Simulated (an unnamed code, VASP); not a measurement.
**Rh: VASP beside the unnamed code**

```
CELL_PARAMETERS angstrom
4.36196 0.00000 0.00000
-2.18098 3.77756 0.00000
0.00000 0.00000 2.67369
ATOMIC_POSITIONS crystal
Rh 0.00000 0.00000 0.00000
Rh 0.33333 0.66667 0.50000
Rh 0.66667 0.33333 0.50000
```

Alike in both runs: task single point; functional LDA; k mesh 10 × 10 × 14; occupations fermi-dirac, width 0.1 eV; no spin polarisation.

|  | VASP | unnamed code |
| --- | --- | --- |
| version | VASP 6.6.1 | unnamed code |
| potentials or method | VASP PAW LDA potentials, release 64 (Rh_pv), cutoff 520 eV | plane waves (420 eV) with PAW, scalar-relativistic |
| valence electrons in the cell | 45 | 51 |

|  | VASP | unnamed code | unnamed code less VASP |
| --- | --- | --- | --- |
| pressure (GPa) | -18.0 | -18.6 | -0.69 |
| traceless stress, the component that is largest in VASP (GPa) | 0.50 | 0.60 | +0.097 |

LDA's correlation is that of Perdew and Zunger in VASP and of Perdew and Wang (1992) in the unnamed code. VASP's potentials hold 45 valence electrons a cell and the unnamed code's 51, so a difference there can come from the potentials and not from the codes.

Cost of the runs:

|  | VASP | unnamed code |
| --- | --- | --- |
| wall time | not given | 7.4 s |
| run on | 1 core | 2 threads |
| processor | Intel Xeon Platinum 8559C (Emerald Rapids) | AMD EPYC 7R43 (Zen 3) |
| launch command | `mpirun -np 1 vasp_std > vasp.out` | not recorded |

Each time is that of a single run on a host shared with other jobs, which can slow it. A time includes anything else that the run computed. The unnamed code was a development build. These times show the scale of the cost.
